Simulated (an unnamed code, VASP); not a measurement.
## One calculation of BaO, two programs

POSCAR

```
BaO
1.0
    0.0000000000      2.7866632411      2.7866632411
    2.7866632411      0.0000000000      2.7866632411
    2.7866632411      2.7866632411      0.0000000000
Ba O
1 1
Direct
    0.0000000000      0.0000000000      0.0000000000
    0.5000000000      0.5000000000      0.5000000000
```

File INCAR.step1:

```
SYSTEM = BaO
PREC     = Accurate       ! precision mode
ENCUT    = 520            ! plane-wave cutoff, eV
EDIFF    = 1E-5           ! SCF threshold, eV
ISMEAR   = 0              ! smearing method
SIGMA    = 0.02           ! smearing width, eV
LREAL    = .False.        ! projectors in reciprocal space
LASPH    = .True.         ! aspherical terms in the spheres
NELM     = 120            ! most SCF steps
ALGO     = Normal         ! electronic algorithm
ISIF     = 2              ! what is computed and relaxed
LWAVE    = .True.         ! write WAVECAR
LCHARG   = .False.        ! write CHGCAR
NBANDS   = 15             ! bands
GGA      = PE             ! functional
GGA_COMPAT= .False.
```

The input INCAR.step2:

```
SYSTEM = BaO
PREC     = Accurate       ! precision mode
ENCUT    = 520            ! plane-wave cutoff, eV
EDIFF    = 1E-6           ! SCF threshold, eV
ISMEAR   = 0              ! smearing method
SIGMA    = 0.02           ! smearing width, eV
LREAL    = .False.        ! projectors in reciprocal space
LASPH    = .True.         ! aspherical terms in the spheres
NELM     = 120            ! most SCF steps
ALGO     = Normal         ! electronic algorithm
ISIF     = 2              ! what is computed and relaxed
LWAVE    = .False.        ! write WAVECAR
LCHARG   = .False.        ! write CHGCAR
GGA      = PE             ! functional
LHFCALC  = .True.         ! exact exchange
HFSCREEN = 0.2079         ! screening, 1/A
PRECFOCK = Normal       
NBANDS   = 15             ! bands
ISTART   = 1            
GGA_COMPAT= .False.
```

Contents of KPOINTS:

```
regular mesh
0
Gamma
  6 6 6
  0 0 0
```

Input for the unnamed code:

```yaml
crystal:
  lattice:
    - [0.0, 2.7866632411, 2.7866632411]
    - [2.7866632411, 0.0, 2.7866632411]
    - [2.7866632411, 2.7866632411, 0.0]
  atoms:
    - { symbol: Ba, position: [0.0, 0.0, 0.0] }
    - { symbol: O, position: [0.5, 0.5, 0.5] }
basis:
  ecutwfc: 420
kpoints:
  mp_grid: { grid: [6, 6, 6] }
  band_path:
    path:
      - [[0.0, 0.0, 0.0], [0.5, 0.0, 0.5], [0.625, 0.25, 0.625]]
      - [[0.375, 0.375, 0.75], [0.0, 0.0, 0.0], [0.5, 0.5, 0.5], [0.5, 0.25, 0.75], [0.5, 0.0, 0.5]]
    npoints: 4
hamiltonian:
  xc: hse06
scf:
  occupations: { method: gaussian, width: 0.02 }
output:
  forces: true
  stress: true
  eigenvalues: true
  populations: true
  dos: { projected: true, de: 0.02 }
  bader: false
  write_density: true
  write_potential: true
  elf: true
  volumetric_format: npy
```

Alike in both runs: task single point; functional HSE06; k mesh 6 × 6 × 6; occupations gaussian, width 0.02 eV; no spin polarisation.

|  | VASP | unnamed code |
| --- | --- | --- |
| version | VASP 6.6.1 | unnamed code |
| potentials or method | VASP PAW PBE potentials, release 64 (Ba_sv, O) | scalar-relativistic, plane waves, PAW |
| plane-wave cutoff (eV) | 520 | 420 |
| valence electrons in the cell | 16 | 16 |

```csv
,VASP,unnamed code,unnamed code less VASP
gap on the k mesh at the Fermi level (eV),3.31,3.37,+0.064
least direct gap on the mesh (eV),3.31,3.37,+0.064
pressure (GPa),-0.1,-1.6,-1.49
```

The unnamed code's warnings: stress exchange threshold loose, stress scf threshold loose.

Spin-orbit coupling is off throughout.

Cost of the runs:

- unnamed code: 123 s of wall time on 2 threads of an Arm Neoverse V2, started by `dft run input.yaml --threads 2 --pin off --max-ram 5120MiB --backend cpu --events-out ev --progress --plain --runs-dir out`.

Each run was timed once on a host shared with other jobs, which can slow it. A time includes anything else that the run computed. The unnamed code was a development build. These times show the scale of the cost.
